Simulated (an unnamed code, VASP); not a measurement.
# KCdCO3F: VASP beside the unnamed code

Contents of POSCAR:

```
KCdCO3F
1.0
    5.0419290544      0.0000000000      0.0000000000
   -2.5209645272      4.3664386452      0.0000000000
    0.0000000000      0.0000000000      4.4240642674
K Cd C O F
1 1 1 3 1
Direct
    0.0000000000      0.0000000000      0.0000000000
    0.6666666667      0.3333333333      0.5000000000
    0.3333333333      0.6666666667      0.5000000000
    0.1864134964      0.3728269928      0.5000000000
    0.1864134964      0.8135865036      0.5000000000
    0.6271730072      0.8135865036      0.5000000000
    0.6666666667      0.3333333333      0.0000000000
```

Contents of INCAR.step1:

```
ALGO = Normal
EDIFF = 1E-4
ENCUT = 520
GGA = PE
ISMEAR = 0
LASPH = True
LCHARG = False
LREAL = False
LWAVE = True
NBANDS = 34
NELM = 80
PREC = Accurate
SIGMA = 0.01
```

File INCAR.step2:

```
ALGO = Normal
EDIFF = 1E-6
ENCUT = 520
ISIF = 2
ISMEAR = 0
ISTART = 1
LASPH = True
LCHARG = False
LMIXTAU = True
LREAL = False
LWAVE = False
METAGGA = R2SCAN
NBANDS = 34
NELM = 80
PREC = Accurate
SIGMA = 0.01
```

File KPOINTS:

```
k-points
0
Gamma
  6 6 6
```

Input for the unnamed code:

```yaml
crystal:
  lattice:
    - [5.0419290544, 0.0, 0.0]
    - [-2.5209645272, 4.3664386452, 0.0]
    - [0.0, 0.0, 4.4240642674]
  atoms:
    - { symbol: K, position: [0.0, 0.0, 0.0] }
    - { symbol: Cd, position: [0.6666666667, 0.3333333333, 0.5] }
    - { symbol: C, position: [0.3333333333, 0.6666666667, 0.5] }
    - { symbol: O, position: [0.1864134964, 0.3728269928, 0.5] }
    - { symbol: O, position: [0.1864134964, 0.8135865036, 0.5] }
    - { symbol: O, position: [0.6271730072, 0.8135865036, 0.5] }
    - { symbol: F, position: [0.6666666667, 0.3333333333, 0.0] }
kpoints:
  mp_grid: { grid: [6, 6, 6] }
  band_path:
    path:
      - [0.0, 0.0, 0.0]
      - [0.5, 0.0, 0.0]
      - [0.3333333333, 0.3333333333, 0.0]
      - [0.0, 0.0, 0.5]
      - [0.5, 0.0, 0.5]
      - [0.3333333333, 0.3333333333, 0.5]
    npoints: 1
hamiltonian:
  xc: r2scan
scf:
  occupations: { method: fixed }
  n_extra_bands: 5
output:
  forces: true
  stress: true
  eigenvalues: true
```

Alike in both runs: task single point; functional r2SCAN; k mesh 6 × 6 × 6; no spin polarisation.

|  | VASP | unnamed code |
| --- | --- | --- |
| version | VASP 6.6.1 | unnamed code |
| potentials or method | VASP PAW PBE potentials, release 64 (K_sv, Cd, C, O, F) | plane waves, PAW |
| plane-wave cutoff (eV) | 520 | 500 |
| occupations | gaussian, width 0.01 eV | fixed |
| valence electrons in the cell | 50 | 58 |

The unnamed code gave:

```
gap on the k mesh at the Fermi level (eV)                     : 2.68
pressure (GPa)                                                : 0.0
traceless stress, the component that is largest in VASP (GPa) : -0.04
rms of the force components (eV/Å)                            : 0.001
```

Q: What did VASP give for the same quantities?

A: gap on the k mesh at the Fermi level (eV): 2.64; pressure (GPa): 1.1; traceless stress, the component that is largest in VASP (GPa): -0.66; rms of the force components (eV/Å): 0.135.

VASP's potentials were made for PBE, not for r2SCAN. Atom by atom the forces differ by 0.136 eV/Å (rms over components). One of these differences is far larger than is usual between the two programs; its cause wasn't traced. VASP's potentials hold 50 valence electrons a cell and the unnamed code's 58, so a difference there can come from the potentials and not from the codes.

Cost of the runs:

|  | VASP | unnamed code |
| --- | --- | --- |
| wall time | not given | 9.3 s |
| run on | 1 core | 2 threads |
| processor | virtual AMD Turin | AMD EPYC 7R13 (Zen 3) |
| launch command | `mpirun -np 1 vasp_std > vasp.out` | `dft run input.yaml --threads 2 --pin off --max-ram 29491MiB --backend cpu --events-out ev --progress --plain --runs-dir out` |

Each run was timed once on a shared host, so it is rough. A run may also have computed things that aren't shown. The unnamed code was a development build. These times show the scale of the cost.
